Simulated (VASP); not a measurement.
Input of a VASP 6.6.1 run:

Contents of POSCAR:

```
CdGeAs2
1.0
    4.1008974868      0.0000000000      0.0000000000
    0.0000000000      4.1008974868      0.0000000000
    0.0000000000      0.0000000000      6.0880477543
Cd As Ge
1 2 1
Direct
    0.0000000000      0.0000000000      0.0000000000
    0.0000000000      0.5000000000      0.2680069271
    0.5000000000      0.0000000000      0.7319930729
    0.5000000000      0.5000000000      0.5000000000
```

The input INCAR.step1:

```
SYSTEM = CdGeAs2
ALGO = Normal ; EDIFF = 1E-5
ENCUT = 410 ; GGA = PE
GGA_COMPAT = .False. ; ISIF = 2
ISMEAR = -1 ; LASPH = .True.
LREAL = .False. ; LWAVE = .True.
NBANDS = 26 ; NELM = 120
PREC = Accurate ; SIGMA = 0.02
```

INCAR.step2

```
SYSTEM = CdGeAs2
ALGO = Normal ; EDIFF = 1E-6
ENCUT = 410 ; GGA = PE
GGA_COMPAT = .False. ; HFSCREEN = 0.2079
ISIF = 2 ; ISMEAR = -1
ISTART = 1 ; LASPH = .True.
LCHARG = .True. ; LELF = .True.
LHFCALC = .True. ; LREAL = .False.
LVHAR = .True. ; LWAVE = .False.
NBANDS = 26 ; NELM = 120
PREC = Accurate ; PRECFOCK = Normal
SIGMA = 0.02
```

KPOINTS

```
k-points
0
Gamma
  4 4 4
  0 0 0
```

Potentials or basis: VASP PAW PBE potentials, release 64 (Cd, As, Ge_d).

The run is started by

```console
$ cat potpaw_PBE.64/Cd/POTCAR potpaw_PBE.64/As/POTCAR potpaw_PBE.64/Ge_d/POTCAR > POTCAR
$ cp INCAR.step1 INCAR
$ mpirun -np 1 vasp_std > vasp.out
$ cp INCAR.step2 INCAR
$ mpirun -np 1 vasp_std > vasp.out
```

**Question.** What does it give for the largest force?

**Answer.** 0.025 eV/Å.

**Question.** Predict the pressure.

**Answer.** -0.3 GPa.

**Question.** What does it give for the band gap on the k mesh?

**Answer.** Zero (bands 18 and 19 overlap by 0.22 eV).

Forces on the atoms (eV/Å):
```
Cd   0.000  0.000  0.000
As   0.000  0.000  0.025
As   0.000  0.000 -0.025
Ge   0.000  0.000  0.000
```

Caveat: the k points lie up to 0.38 Å⁻¹ apart; the PAW data sets were made with another functional, which shifts forces and pressure a little.

Run time: the HSE06 single point behind this (4 atoms in its input) took 67 min (wall time) on one MPI rank of Intel Xeon Platinum 8375C (Ice Lake). The host was shared, so the time is rough.
